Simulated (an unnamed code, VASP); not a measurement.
Two plane-wave programs on Al

The input INCAR:

```
SYSTEM = Al
PREC     = Accurate       ! precision mode
ENCUT    = 600            ! plane-wave cutoff, eV
EDIFF    = 1E-6           ! SCF threshold, eV
ISMEAR   = -1             ! smearing method
SIGMA    = 0.1            ! smearing width, eV
LREAL    = .False.        ! projectors in reciprocal space
LASPH    = .True.         ! aspherical terms in the spheres
NELM     = 80             ! most SCF steps
ALGO     = Normal         ! electronic algorithm
ISIF     = 3              ! what is computed and relaxed
LWAVE    = .False.        ! write WAVECAR
LCHARG   = .False.        ! write CHGCAR
GGA      = RP             ! functional
IBRION   = 2              ! ionic algorithm
NSW      = 80             ! ionic steps
EDIFFG   = -0.01          ! ionic threshold
```

The input KPOINTS:

```
Automatic mesh
0
Gamma
  10 10 10
  0 0 0
```

File POSCAR:

```
Al
1.0
    0.0000000000      2.8194727963      2.8194727963
    2.8194727963      0.0000000000      2.8194727963
    2.8194727963      2.8194727963      0.0000000000
Al
2
Direct
    0.1250000000      0.1250000000      0.1250000000
    0.8750000000      0.8750000000      0.8750000000
```

Input for the unnamed code:

```yaml
crystal:
  lattice:
    - [0.0, 2.8194727963, 2.8194727963]
    - [2.8194727963, 0.0, 2.8194727963]
    - [2.8194727963, 2.8194727963, 0.0]
  atoms:
    - { symbol: Al, position: [0.125, 0.125, 0.125] }
    - { symbol: Al, position: [0.875, 0.875, 0.875] }
hamiltonian:
  xc: rpbe
  pseudopotentials:
    kind: paw
    paw:
      Al: "pseudopotentials/Al.paw"
basis:
  ecutwfc: 420
  fft_grid_basis: typed
kpoints:
  mp_grid: { grid: [10, 10, 10], shift: [0, 0, 0] }
magnetization:
  spin_polarized: false
scf:
  occupations: { method: fermi_dirac, width: 0.1 }
relax:
  max_steps: 60
  f_tol: 0.01
  cell: {}
```

Alike in both runs: task relaxation of cell and atoms; functional RPBE; k mesh 10 × 10 × 10; occupations fermi-dirac, width 0.1 eV; no spin polarisation.

```csv
,VASP,unnamed code
version,VASP 6.6.1,unnamed code
potentials or method,"VASP PAW PBE potentials, release 64 (Al), cutoff 600 eV","plane waves (420 eV) with PAW, scalar-relativistic"
valence electrons in the cell,6,6
```

The unnamed code gave:

| Item | Value |
| --- | --- |
| relaxed volume (Å³/atom) | 28.34 |
| relaxed cell length with the largest relative difference (Å) | 4.312 |

Task: What did VASP give for the same quantities?

Result: Relaxed volume (Å³/atom): 28.29; relaxed cell length with the largest relative difference (Å): 4.309.

VASP's potentials were made for PBE, not for RPBE.

Noted on VASP's run: the volume moved by over 15 %.
